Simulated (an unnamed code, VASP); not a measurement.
NaSr2: VASP beside the unnamed code

```
Na Sr
1.0
    -2.22802    2.22802    7.40762
     2.22802   -2.22802    7.40762
     2.22802    2.22802   -7.40762
Na Sr
1 2
Cartesian
  0.0000 0.0000 0.0000
  0.0000 0.0000 9.6841
  0.0000 0.0000 5.1312
```

Alike in both runs: functional PBE; k mesh 6 × 6 × 6; occupations gaussian, width 0.1 eV; no spin polarisation.

The unnamed code relaxed the structure, and its values are those at the end. VASP's run is a single point on that final structure, the one shown.

```csv
,VASP,unnamed code
version,VASP 6.6.1,unnamed code
potentials or method,"VASP PAW PBE potentials, release 64 (Na_pv, Sr_sv)","scalar-relativistic, plane waves, PAW"
plane-wave cutoff (eV),520,420
valence electrons in the cell,27,29
```

VASP gave:

* gap on the k mesh at the Fermi level (eV): none
* pressure (GPa): 0.0
* rms of the force components (eV/Å): 0.004

What did the unnamed code give for the same quantities?

gap on the k mesh at the Fermi level (eV): none; pressure (GPa): 0.0; rms of the force components (eV/Å): 0.005.

A gap of «none» marks a metal or a gap that the smearing closes. The functional is the same, so the differences come from potentials, cutoffs and numerics. VASP's potentials hold 27 valence electrons a cell and the unnamed code's 29, so a difference there can come from the potentials and not from the codes.

Time and hardware:

- unnamed code: 193 s of wall time on 1 thread of an Intel Xeon Platinum 8259CL (Skylake/Cascade Lake), started by `dft run input.yaml --threads 1 --pin off --max-ram 2560MiB --backend cpu --events-out ev --progress --plain --runs-dir out`.

Each run was timed once on a host shared with other jobs, which can slow it. The unnamed code's time covers its whole relaxation, of 25 steps. The unnamed code was a development build. These times show the scale of the cost.
